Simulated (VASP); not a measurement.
Here is a VASP 6.6.1 calculation.

The input INCAR:

```
SYSTEM = Li3Sc
PREC = Accurate
ENCUT = 600
EDIFF = 1E-6
ISMEAR = 0
SIGMA = 0.1
LREAL = .False.
LASPH = .True.
NELM = 100
ALGO = Fast
ISIF = 3
LWAVE = .False.
LCHARG = .False.
GGA = PE
IBRION = 2
NSW = 90
EDIFFG = -0.04
```

File KPOINTS:

```
regular mesh
0
Gamma
  4 4 4
  0 0 0
```

Contents of POSCAR:

```
Li3Sc
1.0
    4.9058853900      0.0000000000      0.0000000000
    0.0000000000      4.9058853900      0.0000000000
    0.0000000000      0.0000000000      5.3481609200
Li Sc
6 2
Direct
    0.5000000000      0.0000000000      0.7072967400
    0.0000000000      0.5000000000      0.7927032600
    0.0000000000      0.5000000000      0.2072967400
    0.5000000000      0.0000000000      0.2927032600
    0.5000000000      0.5000000000      0.7500000000
    0.5000000000      0.5000000000      0.2500000000
    0.0000000000      0.0000000000      0.0000000000
    0.0000000000      0.0000000000      0.5000000000
```

Potentials or basis: VASP PAW PBE potentials, release 64 (Li_sv, Sc_sv).

Command:

```console
$ cat potpaw_PBE.64/Li_sv/POTCAR potpaw_PBE.64/Sc_sv/POTCAR > POTCAR
$ mpirun -np 1 vasp_std > vasp.out
```

Problem. What does it give for the relaxed cell?

Solution. a = 5.391 Å, b = 5.391 Å, c = 5.885 Å, α = 90.00°, β = 90.00°, γ = 90.00°.

Problem. Predict the space group after relaxing (to 0.1 Å).

Solution. P4/mmm (No. 123).

Problem. Predict the relaxed volume.

Solution. 21.38 Å³/atom.

Stress tensor (GPa, compression positive):
```
-0.05  0.00  0.00
 0.00 -0.05  0.00
 0.00  0.00  0.03
```

Caveat: the cutoff is under 1.25 times the usual one of these potentials, so pressure, stress and relaxed cells hold a basis-set (Pulay) error; the volume moved by over 15 % at a fixed basis, so the end points are rough.

The PBE cell relaxation behind this (8 atoms in its input) took 23 min on one MPI rank of Intel Xeon 6975P-C (Granite Rapids). The host was shared with other jobs, which can slow a run.
